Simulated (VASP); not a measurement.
A run of VASP 6.6.1 is set up as follows.

File INCAR:

```
PREC     = Accurate       # precision mode
ENCUT    = 600            # plane-wave cutoff, eV
EDIFF    = 1E-6           # SCF threshold, eV
ISMEAR   = 0              # smearing method
SIGMA    = 0.2            # smearing width, eV
LREAL    = False          # projectors in reciprocal space
LASPH    = True           # aspherical terms in the spheres
NELM     = 200            # most SCF steps
ALGO     = Normal         # electronic algorithm
ISIF     = 2              # what is computed and relaxed
LWAVE    = False          # write WAVECAR
LCHARG   = False          # write CHGCAR
GGA      = PE             # functional
NBANDS   = 48             # bands
GGA_COMPAT= False        
LMAXMIX  = 6              # l up to which the mixer works
```

Contents of KPOINTS:

```
regular mesh
0
Gamma
  3 3 3
```

The input POSCAR:

```
La4NbO3
1.0
   -3.3617467832      3.3617467832      3.3617467832
    3.3617467832     -3.3617467832      3.3617467832
    3.3617467832      3.3617467832     -3.3617467832
La Nb O
4 1 3
Direct
    0.4441460260      0.0000000000      0.0000000000
    0.0000000000      0.4441460260      0.0000000000
    0.0000000000      0.0000000000      0.4441460260
    0.5558539740      0.5558539740      0.5558539740
    0.0000000000      0.0000000000      0.0000000000
    0.0000000000      0.5000000000      0.5000000000
    0.5000000000      0.0000000000      0.5000000000
    0.5000000000      0.5000000000      0.0000000000
```

Potentials or basis: VASP PAW PBE potentials, release 64 (La, Nb_sv, O).

Run with:

```sh
$ cat potpaw_PBE.64/La/POTCAR potpaw_PBE.64/Nb_sv/POTCAR potpaw_PBE.64/O/POTCAR > POTCAR
$ mpirun -np 1 vasp_std > vasp.out
```

(1) Predict the pressure.

(2) Estimate the largest force.

Results:

(1) -0.8 GPa.

(2) 0.058 eV/Å.

Caveat: the k points lie up to 0.44 Å⁻¹ apart, too coarse for converged energies and pressures of a metal.

Cost: the PBE single point behind this (8 atoms in its input) needed 3.3 min on one MPI rank of Intel Xeon 8481C. The host was shared, so the time is rough.
